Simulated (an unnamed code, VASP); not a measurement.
# Pb8CS8O in VASP and in the unnamed code

```
CELL_PARAMETERS angstrom
8.49804 0.00000 0.00000
0.00000 8.49804 0.00000
0.00000 0.00000 20.71663
ATOMIC_POSITIONS crystal
Pb 0.25000 0.25000 0.19308
Pb 0.25000 0.75000 0.19308
Pb 0.75000 0.25000 0.19308
Pb 0.75000 0.75000 0.19308
Pb 0.00000 0.00000 0.32421
Pb 0.00000 0.50000 0.32421
Pb 0.50000 0.00000 0.32421
Pb 0.50000 0.50000 0.32421
S 0.00000 0.00000 0.19308
S 0.00000 0.50000 0.19308
S 0.50000 0.00000 0.19308
S 0.50000 0.50000 0.19308
S 0.25000 0.25000 0.32310
S 0.25000 0.75000 0.32310
S 0.75000 0.25000 0.32310
S 0.75000 0.75000 0.32310
C 0.68881 0.00000 0.39372
O 0.81119 0.00000 0.39372
```

Alike in both runs: task single point; functional PBE; k mesh 3 × 3 × 1; occupations gaussian, width 0.05 eV; no spin polarisation.

```csv
,VASP,unnamed code
version,VASP 6.6.1,unnamed code
potentials or method,"VASP PAW PBE potentials, release 64 (Pb_d, S, C, O)","scalar-relativistic, plane waves, PAW"
plane-wave cutoff (eV),520,420
valence electrons in the cell,170,170
```

```tsv
	VASP	unnamed code	unnamed code less VASP
gap on the k mesh at the Fermi level (eV)	1.39	1.38	-0.003
least direct gap on the mesh (eV)	1.39	1.38	-0.003
rms of the force components (eV/Å)	3.455	3.139	-0.3159
```

The functional is the same, so the differences come from potentials, cutoffs and numerics.

Neither program's run includes spin-orbit coupling. Noted on VASP's run: the standard files for N, O and F lose accuracy on very short bonds.

How long it took:

- unnamed code: 26 s of wall time on 4 threads of an Arm Neoverse V1, started by `dft run input.yaml --threads 4 --pin off --max-ram 12288MiB --backend cpu --events-out ev --progress --plain --runs-dir out`.

Each run was timed once on a shared host, so it is rough. A run may also have computed things that aren't shown. The unnamed code was a development build. These times show the scale of the cost.
